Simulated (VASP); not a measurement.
Here is a VASP 6.6.1 calculation.

File INCAR:

```
SYSTEM = PtSe2
  PREC = Accurate
  ENCUT = 520
  EDIFF = 1E-6
  ISMEAR = 0
  SIGMA = 0.15
  LREAL = .FALSE.
  LASPH = .TRUE.
  NELM = 80
  ALGO = Fast
  ISIF = 2
  LWAVE = .FALSE.
  LCHARG = .FALSE.
  GGA = PS
  NBANDS = 18
```

Contents of KPOINTS:

```
regular mesh
0
G
  12 12 10
  0 0 0
```

File POSCAR:

```
PtSe2
1.0
    3.7607249071      0.0000000000      0.0000000000
   -1.8803624535      3.2568833062      0.0000000000
    0.0000000000      0.0000000000      4.8633103101
Pt Se
1 2
Direct
    0.0265153675      0.0132576838     -0.0103678585
    0.3333333333      0.6666666667      0.2606754608
    0.6666666667      0.3333333333      0.7393245392
```

Potentials or basis: VASP PAW PBE potentials, release 64 (Pt, Se).

Launch:

```bash
$ cat potpaw_PBE.64/Pt/POTCAR potpaw_PBE.64/Se/POTCAR > POTCAR
$ mpirun -np 1 vasp_std > vasp.out
```

Task: Estimate the band gap on the k mesh.

Result: Zero (bands 11 and 12 overlap by 0.71 eV).

Task: Estimate the pressure.

Result: 0.7 GPa.

Stress tensor (GPa, compression positive):
```
 1.02  0.47 -0.61
 0.47  0.48 -0.35
-0.61 -0.35  0.49
```

Caveat: the cell differs from its parent crystal (all Pt atoms moved -0.100 Å, as atom 1 towards its neighbour atom 2 (Se) at 2.514 Å); the PAW data sets were made with another functional, which shifts forces and pressure a little; spin-orbit coupling is left out, which moves the levels of the heavy elements.

Time and hardware: the PBEsol single point behind this (3 atoms in its input) took 6.6 min of wall time on one MPI rank of virtual AMD Turin. The host was shared, so the time is rough.
